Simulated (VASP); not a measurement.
# CaS (Fm-3m) in VASP: further runs

CaS is run at these levels: PBE; tasks: single point.

Everything below comes from runs of VASP 6.6.1. Logs are shortened: lines on timing, memory, paths and dates and some standing lists are left out, and cuts for length are marked.

### Step 1. The cell of the first run

Symmetry: Fm-3m, No. 225, cubic system. Conventional cell: a = 5.705 Å, b = 5.705 Å, c = 5.705 Å, α = 90.00°, β = 90.00°, γ = 90.00°. Ca (site symmetry m-3m) has 6 S at 2.85 Å within 3.8 Å. Within 3.8 Å of S (site symmetry m-3m) lie 6 Ca at 2.85 Å.

### Step 2. Single point, PBE

File INCAR:

```
PREC     = Accurate       # precision mode
ENCUT    = 500            # plane-wave cutoff, eV
EDIFF    = 1E-6           # SCF threshold, eV
ISMEAR   = 0              # smearing method
SIGMA    = 0.1            # smearing width, eV
LREAL    = False          # projectors in reciprocal space
LASPH    = True           # aspherical terms in the spheres
NELM     = 120            # most SCF steps
ALGO     = Normal         # electronic algorithm
ISIF     = 2              # what is computed and relaxed
LWAVE    = False          # write WAVECAR
LCHARG   = True           # write CHGCAR
GGA      = PE             # functional
LELF     = True           # ELF
LVHAR    = True         
NBANDS   = 15             # bands
GGA_COMPAT= False
```

File KPOINTS:

```
regular mesh
0
Gamma
  6 6 6
```

File POSCAR:

```
CaS
1.0
    0.0000000000      2.8523742900      2.8523742900
    2.8523742900      0.0000000000      2.8523742900
    2.8523742900      2.8523742900      0.0000000000
Ca S
1 1
Direct
    0.0000000000      0.0000000000      0.0000000000
    0.5000000000      0.5000000000      0.5000000000
```

Potentials or basis: VASP PAW PBE potentials, release 64 (Ca_sv, S).

Command:

```
$ cat potpaw_PBE.64/Ca_sv/POTCAR potpaw_PBE.64/S/POTCAR > POTCAR
$ mpirun -np 1 vasp_std > vasp.out
```

OUTCAR:

```text
PREC = Accurate
   ENCUT = 500
   EDIFF = 1E-6
   ISMEAR = 0
   LREAL = False
   LASPH = True
   NELM = 120
   ISIF = 2
   GGA = PE

 ion  position               nearest neighbor table
   1  0.000  0.000  0.000-   2 2.85   2 2.85   2 2.85   2 2.85   2 2.85   2 2.85
   2  0.500  0.500  0.500-   1 2.85   1 2.85   1 2.85   1 2.85   1 2.85   1 2.85

  LATTYP: Found a face centered cubic cell.
 ALAT       =     5.7047485800

  Lattice vectors:

 A1 = (   0.0000000000,   2.8523742900,   2.8523742900)
 A2 = (   2.8523742900,   0.0000000000,   2.8523742900)
 A3 = (   2.8523742900,   2.8523742900,   0.0000000000)

Analysis of symmetry for initial positions (statically):
=====================================================================
 Subroutine PRICEL returns:
 Original cell was already a primitive cell.

 Routine SETGRP: Setting up the symmetry group for a
 face centered cubic supercell.

 Subroutine GETGRP returns: Found 48 space group operations
 (whereof 48 operations were pure point group operations)
 out of a pool of 48 trial point group operations.

The static configuration has the point symmetry O_h .

Analysis of symmetry for dynamics (positions and initial velocities):
=====================================================================
 Subroutine PRICEL returns:
 Original cell was already a primitive cell.

 Routine SETGRP: Setting up the symmetry group for a
 face centered cubic supercell.

 Subroutine GETGRP returns: Found 48 space group operations
 (whereof 48 operations were pure point group operations)
 out of a pool of 48 trial point group operations.

The dynamic configuration has the point symmetry O_h .

 Subroutine INISYM returns: Found 48 space group operations
 (whereof 48 operations are pure point group operations),
 and found     1 'primitive' translations

----------------------------------------------------------------------------------------

                                     Primitive cell

  volume of cell :      46.4141

  direct lattice vectors                    reciprocal lattice vectors
     0.000000000  2.852374290  2.852374290    -0.175292563  0.175292563  0.175292563
     2.852374290  0.000000000  2.852374290     0.175292563 -0.175292563  0.175292563
     2.852374290  2.852374290  0.000000000     0.175292563  0.175292563 -0.175292563

  length of vectors
     4.033866406  4.033866406  4.033866406     0.303615625  0.303615625  0.303615625

  position of ions in fractional coordinates (direct lattice)
     0.000000000  0.000000000  0.000000000
     0.500000000  0.500000000  0.500000000

  ion indices of the primitive-cell ions
   primitive index   ion index
                 1           1
                 2           2

----------------------------------------------------------------------------------------

 KPOINTS: regular mesh

Automatic generation of k-mesh.
 Grid dimensions read from file:
 generate k-points for:    6    6    6

 Generating k-lattice:

  Cartesian coordinates                     Fractional coordinates (reciprocal lattice)
    -0.029215427  0.029215427  0.029215427     0.166666667  0.000000000  0.000000000
     0.029215427 -0.029215427  0.029215427     0.000000000  0.166666667  0.000000000
     0.029215427  0.029215427 -0.029215427     0.000000000  0.000000000  0.166666667

  Length of vectors
     0.050602604  0.050602604  0.050602604

  Shift w.r.t. Gamma in fractional coordinates (k-lattice)
     0.000000000  0.000000000  0.000000000

 Subroutine IBZKPT returns following result:
 ===========================================

 Found     16 irreducible k-points:

 Following reciprocal coordinates:
            Coordinates               Weight
  0.000000  0.000000  0.000000      1.000000
  0.166667  0.000000  0.000000      8.000000
  0.333333  0.000000  0.000000      8.000000
  0.500000  0.000000  0.000000      4.000000
  0.166667  0.166667  0.000000      6.000000
  0.333333  0.166667  0.000000     24.000000
[... 8 lines left out ...]
 -0.333333  0.333333  0.166667     24.000000
 -0.333333  0.500000  0.166667     12.000000
   k-points           NKPTS =     16   k-points in BZ     NKDIM =     16   number of bands    NBANDS=     15
   number of dos      NEDOS =    301   number of ions     NIONS =      2
   total plane-waves  NPLWV =  27000
   dimension x,y,z NGX =    30 NGY =   30 NGZ =   30
   dimension x,y,z NGXF=    60 NGYF=   60 NGZF=   60
   ions per type =               1   1
   NGX,Y,Z   is equivalent  to a cutoff of  12.36, 12.36, 12.36 a.u.
   NGXF,Y,Z  is equivalent  to a cutoff of  24.73, 24.73, 24.73 a.u.
 SYSTEM =  unknown system
   PREC   = accura    normal or accurate (medium, high low for compatibility)
   ISTART =      0    job   : 0-new  1-cont  2-samecut
   ICHARG =      2    charge: 1-file 2-atom 10-const
   ISPIN  =      1    spin polarized calculation?
   LNONCOLLINEAR =      F non collinear calculations
   LSORBIT =      F    spin-orbit coupling
   LASPH  =      T    aspherical Exc in radial PAW
   ENCUT  =  500.0 eV  36.75 Ry    6.06 a.u.   7.35  7.35  7.35*2*pi/ulx,y,z
   NELM   =    120;   NELMIN=  2; NELMDL= -5     # of ELM steps
   EDIFF  = 0.1E-05   stopping-criterion for ELM
   LREAL  =      F    real-space projection
   EDIFFG = 0.1E-04   stopping-criterion for IOM
   NSW    =      0    number of steps for IOM
   IBRION =     -1    ionic relax: 0-MD 1-quasi-New 2-CG
   NFREE  =      0    steps in history (QN), initial steepest desc. (CG)
   ISIF   =      2    stress and relaxation
   ISYM   =      2    0-nonsym 1-usesym 2-fastsym
   POTIM  = 0.5000    time-step for ionic-motion
   TEBEG  =    0.0;   TEEND  =   0.0 temperature during run
   PSTRESS=    0.0 pullay stress
   NELECT =      16.0000    total number of electrons
   NUPDOWN=      -1.0000    fix difference up-down
   EMIN   =  10.00;   EMAX   =-10.00  energy-range for DOS
   EFERMI =   0.00;   METHOD = LEGACY
   ISMEAR =     0;   SIGMA  =   0.10  broadening in eV -4-tet -1-fermi 0-gaus
   EFERMI_NEDOS =   21; number of points for ismear=-14 and -15
   IALGO  =     38    algorithm
   IMIX   =      4    mixing-type and parameters
     AMIX     =   0.40;   BMIX     =  1.00
     AMIX_MAG =   1.60;   BMIX_MAG =  1.00
  volume/ion in A,a.u.               =      23.21       156.61
  Fermi-wavevector in a.u.,A,eV,Ry     =   1.147885  2.169188 17.927575  1.317640
  Thomas-Fermi vector in A             =   2.284563
   LORBIT       =      0    0 simple, 1 ext, 2 COOP (PROOUT), +10 PAW based schemes
   GGA     = PE    functional components
   LHFCALC =     F    Hartree Fock is set to
   AEXX    =    0.0000 exact exchange contribution
   IVDW    =     0    specifies the selected vdW correction
   LEPSILON=     F    determine dielectric tensor
   LRPA    =     F    only Hartree local field effects (RPA)
 non-spin polarized calculation
 Gauss-broadening in eV      SIGMA  =   0.10
  energy-cutoff  :      500.00
  volume of cell :       46.41
 maximum number of plane-waves:      1243
 NGX is ok and might be reduce to    30

 number of electron      16.0000004 magnetization

 Free energy of the ion-electron system (eV)
  ---------------------------------------------------
  ext. energy  EPLUGINS =         0.00000000
  ---------------------------------------------------
  free energy    TOTEN  =       -10.36405456 eV

  energy without entropy =      -10.36405456  energy(sigma->0) =      -10.36405456

 E-fermi :   3.2102     XC(G=0):  -9.2930

 val. band max:        2.6922797939   @ k =   0.0000   0.0000   0.0000
 cond. band min:       5.0604038738   @ k =   0.5000   0.5000   0.0000
 fundamental gap:      2.3681240799
 Fermi energy:         3.2101793744

 k-point     1 :       0.0000    0.0000    0.0000
  band No.  band energies     occupation
      1     -36.5240      2.00000
      2     -17.5033      2.00000
      3     -17.5033      2.00000
      4     -17.5033      2.00000
      5      -8.6166      2.00000
      6       2.6923      2.00000
      7       2.6923      2.00000
      8       2.6923      2.00000
      9       6.8075      0.00000
     10       6.8570      0.00000
     11       6.8570      0.00000
     12       6.8570      0.00000
     13       7.4463      0.00000
     14       7.4463      0.00000
     15      13.5454      0.00000

 k-point     2 :       0.1667    0.0000    0.0000
  band No.  band energies     occupation
      1     -36.5212      2.00000
      2     -17.5450      2.00000
      3     -17.5065      2.00000
      4     -17.5065      2.00000
      5      -8.4333      2.00000
      6       1.6545      2.00000
      7       2.3289      2.00000
      8       2.3289      2.00000
      9       6.8621      0.00000
     10       7.2433      0.00000
     11       7.2433      0.00000
     12       8.0361      0.00000
     13       8.1403      0.00000
     14       8.1403      0.00000
     15      13.5374      0.00000

 k-point     3 :       0.3333    0.0000    0.0000
  band No.  band energies     occupation
      1     -36.5157      2.00000
      2     -17.6264      2.00000
      3     -17.5130      2.00000
      4     -17.5130      2.00000
      5      -8.0359      2.00000
      6       0.2175      2.00000
      7       1.7733      2.00000
      8       1.7733      2.00000
      9       7.2235      0.00000
     10       8.1650      0.00000
     11       8.1650      0.00000
     12       9.3307      0.00000
     13       9.6381      0.00000
     14       9.6381      0.00000
     15      12.8895      0.00000
[... 199 lines left out ...]
 k-point    15 :      -0.3333    0.3333    0.1667
  band No.  band energies     occupation
      1     -36.5103      2.00000
      2     -17.6170      2.00000
      3     -17.5693      2.00000
      4     -17.5392      2.00000
      5      -7.8672      2.00000
      6       0.3834      2.00000
      7       1.0590      2.00000
      8       1.4605      2.00000
      9       7.5836      0.00000
     10       7.7070      0.00000
     11       9.1594      0.00000
     12       9.2856      0.00000
     13       9.3313      0.00000
     14      11.3327      0.00000
     15      11.9671      0.00000

 k-point    16 :      -0.3333    0.5000    0.1667
  band No.  band energies     occupation
      1     -36.5094      2.00000
      2     -17.6049      2.00000
      3     -17.5689      2.00000
      4     -17.5582      2.00000
      5      -7.9132      2.00000
      6       0.6451      2.00000
      7       1.2971      2.00000
      8       1.3198      2.00000
      9       6.3662      0.00000
     10       8.5792      0.00000
     11       8.5863      0.00000
     12       9.1982      0.00000
     13       9.4656      0.00000
     14      10.5056      0.00000
     15      12.6561      0.00000

------------------------ aborting loop because EDIFF is reached ----------------------------------------

  FORCE on cell =-STRESS in cart. coord.  units (eV):
  Direction    XX          YY          ZZ          XY          YZ          ZX
  --------------------------------------------------------------------------------------
  -------------------------------------------------------------------------------------
  Total        0.1055107      0.1055107      0.1055107      0.0000000      0.0000000     -0.0000000
  in kB        3.6421481      3.6421481      3.6421481      0.0000000      0.0000000     -0.0000000
  external PRESSURE =       3.6421481 kB  Pullay stress =       0.0000000 kB

 VOLUME and BASIS-vectors are now :
 -----------------------------------------------------------------------------
  energy-cutoff  :      500.00
  volume of cell :       46.41
      direct lattice vectors                 reciprocal lattice vectors
     0.000000000  2.852374290  2.852374290    -0.175292563  0.175292563  0.175292563
     2.852374290  0.000000000  2.852374290     0.175292563 -0.175292563  0.175292563
     2.852374290  2.852374290  0.000000000     0.175292563  0.175292563 -0.175292563

 POSITION                                       TOTAL-FORCE (eV/Angst)
 -----------------------------------------------------------------------------------
      0.00000      0.00000      0.00000         0.000000      0.000000      0.000000
      2.85237      2.85237      2.85237        -0.000000     -0.000000      0.000000
 -----------------------------------------------------------------------------------
    total drift:                               -0.000000      0.000000      0.000000

  FREE ENERGIE OF THE ION-ELECTRON SYSTEM (eV)
  ---------------------------------------------------
  free  energy   TOTEN  =       -10.3640545601 eV

  energy  without entropy=      -10.3640545601  energy(sigma->0) =      -10.36405456
```

It took 24 s on 1 thread of Intel Xeon Platinum 8259CL at 2.50GHz (Skylake/Cascade Lake), shared host; peak memory 0.17 GiB.

Results:

| Quantity | Value |
| --- | --- |
| Free energy | -10.3641 eV |
| Pressure | 0.4 GPa |
| Band gap on the k mesh | 2.37 eV (least direct gap 3.17 eV) |

A k mesh can miss the band edges.

### Step 3. Single point, PBE

This run uses another cell than the first one, of 23.29 Å³/atom.

File INCAR:

```
SYSTEM = CaS
  PREC = Accurate
  ENCUT = 500
  EDIFF = 1E-6
  ISMEAR = 0
  SIGMA = 0.02
  LREAL = .False.
  LASPH = .True.
  NELM = 120
  ALGO = Normal
  ISIF = 2
  LWAVE = .False.
  LCHARG = .False.
  GGA = PE
  NBANDS = 15
  GGA_COMPAT = .False.
```

File KPOINTS:

```
Automatic mesh
0
Gamma
  8 8 8
  0 0 0
```

File POSCAR:

```
CaS
1.0
    0.0000000000      2.8558999232      2.8558999232
    2.8558999232      0.0000000000      2.8558999232
    2.8558999232      2.8558999232      0.0000000000
Ca S
1 1
Direct
    0.0000000000      0.0000000000      0.0000000000
    0.5000000000      0.5000000000      0.5000000000
```

Potentials or basis: VASP PAW PBE potentials, release 64 (Ca_sv, S).

Command:

```
$ cat potpaw_PBE.64/Ca_sv/POTCAR potpaw_PBE.64/S/POTCAR > POTCAR
$ mpirun -np 1 vasp_std > vasp.out
```

Run time: 34 s. Hardware: 1 thread of Intel Xeon Platinum 8259CL at 2.50GHz (Skylake/Cascade Lake), shared host; peak memory 0.17 GiB.

The run converged. Its results:

```yaml
Free_energy: -10.3649 eV
Pressure: 0.1 GPa
Band_gap_on_the_k_mesh: 2.38 eV (least direct gap 3.18 eV)
```

Levels at points of the mesh, in eV from the valence-band top:
| k point | band 5 | band 6 | band 7 | band 8 | band 9 | band 10 | band 11 | band 12 |
| --- | --- | --- | --- | --- | --- | --- | --- | --- |
| (0.00, 0.00, 0.00) | -11.30 | 0.00 | 0.00 | 0.00 | 4.09 | 4.17 | 4.17 | 4.17 |
| (0.50, 0.00, 0.00) | -10.50 | -3.06 | -1.14 | -1.14 | 5.20 | 6.03 | 6.17 | 6.17 |
| (0.50, 0.50, 0.00) | -10.68 | -2.26 | -0.80 | -0.80 | 2.38 | 5.59 | 5.98 | 6.73 |

A k mesh can miss the band edges.
